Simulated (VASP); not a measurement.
Here is a VASP 6.6.1 calculation.

INCAR

```
SYSTEM = BAs
PREC     = Accurate       ! precision mode
ENCUT    = 520            ! plane-wave cutoff, eV
EDIFF    = 1E-7           ! SCF threshold, eV
ISMEAR   = -1             ! smearing method
SIGMA    = 0.05           ! smearing width, eV
LREAL    = .False.        ! projectors in reciprocal space
LASPH    = .True.         ! aspherical terms in the spheres
NELM     = 80             ! most SCF steps
ALGO     = Normal         ! electronic algorithm
ISIF     = 2              ! what is computed and relaxed
LWAVE    = .False.        ! write WAVECAR
LCHARG   = .False.        ! write CHGCAR
GGA      = PE             ! functional
NBANDS   = 11             ! bands
```

The input KPOINTS:

```
Automatic mesh
0
Gamma
  8 8 8
  0 0 0
```

POSCAR

```
BAs
1.0
    0.1194250000      2.4482125000      2.4482125000
    2.4482125000      0.1194250000      2.4482125000
    2.4482125000      2.4482125000      0.1194250000
B As
1 1
Direct
    0.0000000000      0.0000000000      0.0000000000
    0.2500000000      0.2500000000      0.2500000000
```

Potentials or basis: VASP PAW PBE potentials, release 64 (B, As).

Command:

```sh
$ cat potpaw_PBE.64/B/POTCAR potpaw_PBE.64/As/POTCAR > POTCAR
$ mpirun -np 1 vasp_std > vasp.out
```

Question: Estimate the pressure.

Answer: 4.8 GPa.

Question: What does it give for the largest force?

Answer: 0.448 eV/Å.

Question: What does it give for the band gap on the k mesh?

Answer: 0.93 eV, indirect (least direct gap 1.84 eV).

Stress tensor (GPa, compression positive):
```
 4.83 -7.96 -7.96
-7.96  4.83 -7.96
-7.96 -7.96  4.83
```

A k mesh can miss the band edges. A hybrid or GW would open this gap; PBE tends to underestimate it.

Time and hardware: the PBE single point behind this (2 atoms in its input) took 28 s of wall time on one MPI rank of AMD EPYC 7R43 (Zen 3). The host was shared with other jobs.
